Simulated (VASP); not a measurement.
Here is a VASP 6.6.1 calculation.

INCAR

```
SYSTEM = CdSe
PREC = Accurate ; ENCUT = 400
EDIFF = 1E-6 ; ISMEAR = -1
SIGMA = 0.02 ; LREAL = .False.
LASPH = .True. ; NELM = 120
ALGO = Normal ; ISIF = 2
LWAVE = .False. ; LCHARG = .False.
LDIPOL = .True. ; IDIPOL = 3
DIPOL = 0.5 0.5 0.333 ; GGA = PE
NBANDS = 16 ; GGA_COMPAT = .False.
NELMDL = -8
```

Contents of KPOINTS:

```
Automatic mesh
0
Gamma
  6 6 1
  0 0 0
```

POSCAR

```
CdSe
1.0
    4.5896293923      0.0000000000      0.0000000000
   -2.2948146961      3.9747356477      0.0000000000
    0.0000000000      0.0000000000     24.6000000000
Cd Se
1 1
Direct
    0.3333333333      0.6666666667      0.3332138939
    0.6666666667      0.3333333333      0.3334527727
```

Potentials or basis: VASP PAW PBE potentials, release 64 (Cd, Se).

Command:

```console
$ cat potpaw_PBE.64/Cd/POTCAR potpaw_PBE.64/Se/POTCAR > POTCAR
$ mpirun -np 1 vasp_std > vasp.out
```

Task: Predict the band gap on the k mesh.

Result: 0.66 eV (least direct gap 0.88 eV).

Caveat: the cell differs from its parent crystal (strain +4.0%); semilocal functionals underestimate gaps, and a narrow one can read as zero.

The PBE single point behind this (2 atoms in its input) took 81 s (wall time) on one MPI rank of Intel Xeon 8481C. The host was shared with other jobs, which can slow a run.
